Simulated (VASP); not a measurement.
# CaF2 (Fluorite) (Fm-3m) in VASP: notebook, part 2 of 2

VASP 6.6.1. The steps go on from the part before.

### Step 5. Density of states, BLYP

Input file POSCAR:

```
CaF2
1.0
    0.0000000000      2.7310000000      2.7310000000
    2.7310000000      0.0000000000      2.7310000000
    2.7310000000      2.7310000000      0.0000000000
Ca F
1 2
Direct
    0.0000000000      0.0000000000      0.0000000000
    0.7500000000      0.7500000000      0.7500000000
    0.2500000000      0.2500000000      0.2500000000
```

Input file INCAR.step1:

```
PREC = Accurate
ENCUT = 520
EDIFF = 1E-6
ISMEAR = -1
SIGMA = 0.05
LREAL = F
LASPH = T
NELM = 120
ALGO = Normal
ISIF = 2
LWAVE = F
LCHARG = T
GGA = B5
ALDAX = 1.0
AGGAX = 1.0
AGGAC = 1.0
ALDAC = 0.0
NBANDS = 19
GGA_COMPAT = F
NEDOS = 2001
LORBIT = 11
```

Input file KPOINTS.step1:

```
Automatic mesh
0
Gamma
  5 5 5
```

Input file INCAR.step2:

```
PREC = Accurate
ENCUT = 520
EDIFF = 1E-6
ISMEAR = -5
SIGMA = 0.05
LREAL = F
LASPH = T
NELM = 120
ALGO = Normal
ISIF = 2
LWAVE = F
LCHARG = F
GGA = B5
ALDAX = 1.0
AGGAX = 1.0
AGGAC = 1.0
ALDAC = 0.0
LORBIT = 11
NEDOS = 1001
ICHARG = 11
GGA_COMPAT = F
```

Input file KPOINTS.step2:

```
Automatic mesh
0
Gamma
  8 8 8
```

Potentials or basis: VASP PAW PBE potentials, release 64 (Ca_sv, F).

The run is started by

```sh
$ cat potpaw_PBE.64/Ca_sv/POTCAR potpaw_PBE.64/F/POTCAR > POTCAR
$ cp INCAR.step1 INCAR
$ cp KPOINTS.step1 KPOINTS
$ mpirun -np 1 vasp_std > vasp.out
$ cp INCAR.step2 INCAR
$ cp KPOINTS.step2 KPOINTS
$ mpirun -np 1 vasp_std > vasp.out
```

OUTCAR:

```text
PREC = Accurate
   ENCUT = 520
   EDIFF = 1E-6
   ISMEAR = -5
   LREAL = F
   LASPH = T
   NELM = 120
   ISIF = 2
   GGA = B5
   LORBIT = 11
   ICHARG = 11

 ion  position               nearest neighbor table
   1  0.000  0.000  0.000-   2 2.37   2 2.37   2 2.37   2 2.37   3 2.37   3 2.37   3 2.37   3 2.37

   2  0.750  0.750  0.750-   1 2.37   1 2.37   1 2.37   1 2.37
   3  0.250  0.250  0.250-   1 2.37   1 2.37   1 2.37   1 2.37

  LATTYP: Found a face centered cubic cell.
 ALAT       =     5.4620000000

  Lattice vectors:

 A1 = (   0.0000000000,   2.7310000000,   2.7310000000)
 A2 = (   2.7310000000,   0.0000000000,   2.7310000000)
 A3 = (   2.7310000000,   2.7310000000,   0.0000000000)

Analysis of symmetry for initial positions (statically):
=====================================================================
 Subroutine PRICEL returns:
 Original cell was already a primitive cell.

 Routine SETGRP: Setting up the symmetry group for a
 face centered cubic supercell.

 Subroutine GETGRP returns: Found 48 space group operations
 (whereof 48 operations were pure point group operations)
 out of a pool of 48 trial point group operations.

The static configuration has the point symmetry O_h .

Analysis of symmetry for dynamics (positions and initial velocities):
=====================================================================
 Subroutine PRICEL returns:
 Original cell was already a primitive cell.

 Routine SETGRP: Setting up the symmetry group for a
 face centered cubic supercell.

 Subroutine GETGRP returns: Found 48 space group operations
 (whereof 48 operations were pure point group operations)
 out of a pool of 48 trial point group operations.

The dynamic configuration has the point symmetry O_h .

 Subroutine INISYM returns: Found 48 space group operations
 (whereof 48 operations are pure point group operations),
 and found     1 'primitive' translations

[... 123 lines left out ...]
   GGA     = B5    functional components
   LHFCALC =     F    Hartree Fock is set to
   AEXX    =    0.0000 exact exchange contribution
   IVDW    =     0    specifies the selected vdW correction
   LEPSILON=     F    determine dielectric tensor
   LRPA    =     F    only Hartree local field effects (RPA)
 non-spin polarized calculation
 Fermi weights with tetrahedron method with Bloechl corrections
  energy-cutoff  :      520.00
  volume of cell :       40.74
 maximum number of plane-waves:      1121
 NGX is ok and might be reduce to    30

 number of electron      23.9999987 magnetization

 Free energy of the ion-electron system (eV)
  ---------------------------------------------------
  ext. energy  EPLUGINS =         0.00000000
  ---------------------------------------------------
  free energy    TOTEN  =       -16.98192170 eV

  energy without entropy =      -16.98192170  energy(sigma->0) =      -16.98192170

 E-fermi :  -0.7911     XC(G=0):  -9.4009

 val. band max:       -0.8010003509   @ k =   0.5000   0.5000   0.0000
 cond. band min:       6.5958703362   @ k =   0.0000   0.0000   0.0000
 fundamental gap:      7.3968706871
 Fermi energy:        -0.7910641026

 k-point     1 :       0.0000    0.0000    0.0000
  band No.  band energies     occupation
      1     -36.6740      2.00000
      2     -20.5998      2.00000
      3     -19.8252      2.00000
      4     -17.7113      2.00000
      5     -17.7113      2.00000
      6     -17.7113      2.00000
[... 433 lines left out ...]
      3     -20.4344      2.00000
      4     -17.7780      2.00000
      5     -17.5479      2.00000
      6     -17.2884      2.00000
[... 8 lines left out ...]
     15       9.0607      0.00000
     16       9.5132      0.00000

 [... further k-points ...]

------------------------ aborting loop because EDIFF is reached ----------------------------------------

  FORCE on cell =-STRESS in cart. coord.  units (eV):
  Direction    XX          YY          ZZ          XY          YZ          ZX
  --------------------------------------------------------------------------------------
  -------------------------------------------------------------------------------------
  Total        1.0872896      1.0872896      1.0872896      0.0000000      0.0000000     -0.0000000
  in kB       42.7622664     42.7622664     42.7622664      0.0000000      0.0000000     -0.0000000
  external PRESSURE =      42.7622664 kB  Pullay stress =       0.0000000 kB

 VOLUME and BASIS-vectors are now :
 -----------------------------------------------------------------------------
  energy-cutoff  :      520.00
  volume of cell :       40.74
      direct lattice vectors                 reciprocal lattice vectors
     0.000000000  2.731000000  2.731000000    -0.183083120  0.183083120  0.183083120
     2.731000000  0.000000000  2.731000000     0.183083120 -0.183083120  0.183083120
     2.731000000  2.731000000  0.000000000     0.183083120  0.183083120 -0.183083120

 POSITION                                       TOTAL-FORCE (eV/Angst)
 -----------------------------------------------------------------------------------
      0.00000      0.00000      0.00000         0.000000      0.000000      0.000000
      4.09650      4.09650      4.09650         0.000000      0.000000      0.000000
      1.36550      1.36550      1.36550        -0.000000     -0.000000     -0.000000
 -----------------------------------------------------------------------------------
    total drift:                                0.000000     -0.000000      0.000000

  FREE ENERGIE OF THE ION-ELECTRON SYSTEM (eV)
  ---------------------------------------------------
  free  energy   TOTEN  =       -16.9819217021 eV

  energy  without entropy=      -16.9819217021  energy(sigma->0) =      -16.98192170

 total charge

# of ion       s       p       d       tot
------------------------------------------
    1        2.019   5.867   0.216   8.102
    2        1.725   4.392   0.000   6.117
    3        1.725   4.392   0.000   6.117
--------------------------------------------------
tot          5.469  14.650   0.216  20.335
```

OUTCAR.step1:

```text
PREC = Accurate
   ENCUT = 520
   EDIFF = 1E-6
   ISMEAR = -1
   LREAL = F
   LASPH = T
   NELM = 120
[... 432 lines left out ...]
    total drift:                                0.000000     -0.000000      0.000000

  FREE ENERGIE OF THE ION-ELECTRON SYSTEM (eV)
  ---------------------------------------------------
  free  energy   TOTEN  =       -16.9816662159 eV

  energy  without entropy=      -16.9816662158  energy(sigma->0) =      -16.98166622

 total charge

# of ion       s       p       d       tot
------------------------------------------
    1        2.019   5.867   0.216   8.102
    2        1.725   4.392   0.000   6.117
    3        1.725   4.392   0.000   6.117
--------------------------------------------------
tot          5.469  14.650   0.216  20.335
```

OSZICAR.step1:

```text
N       E                     dE             d eps       ncg     rms          rms(c)
DAV:   1     0.216061783829E+03    0.21606E+03   -0.13621E+04   380   0.129E+03
DAV:   2    -0.779224943673E+01   -0.22385E+03   -0.21807E+03   469   0.349E+02
DAV:   3    -0.181641963395E+02   -0.10372E+02   -0.10327E+02   422   0.805E+01
DAV:   4    -0.186060880788E+02   -0.44189E+00   -0.44078E+00   616   0.122E+01
DAV:   5    -0.186084132833E+02   -0.23252E-02   -0.23251E-02   433   0.103E+00    0.851E+00
DAV:   6    -0.170168288897E+02    0.15916E+01   -0.65790E+00   404   0.174E+01    0.300E+00
DAV:   7    -0.169934664160E+02    0.23362E-01   -0.15259E-01   447   0.359E+00    0.172E+00
DAV:   8    -0.169812505611E+02    0.12216E-01   -0.38459E-02   392   0.208E+00    0.231E-01
DAV:   9    -0.169815322610E+02   -0.28170E-03   -0.65985E-03   495   0.616E-01    0.116E-01
DAV:  10    -0.169816670880E+02   -0.13483E-03   -0.93977E-04   398   0.245E-01    0.169E-02
DAV:  11    -0.169816725857E+02   -0.54977E-05   -0.66259E-05   435   0.686E-02    0.182E-02
DAV:  12    -0.169816662360E+02    0.63497E-05   -0.23141E-05   486   0.454E-02    0.206E-03
DAV:  13    -0.169816662159E+02    0.20055E-07   -0.21553E-06   396   0.133E-02
   1 F= -.16981666E+02 E0= -.16981666E+02  d E =-.978097E-10
```

Run time: 43 s. Hardware: 1 thread of Intel Xeon Platinum 8488C (Sapphire Rapids), shared host; peak memory 0.16 GiB.

Results:

| Item | Value |
| --- | --- |
| Valence electrons inside the program's atomic spheres | Ca 8.10; F 6.12 |

Caveat: the PAW data sets were made with another functional, which shifts forces and pressure a little.
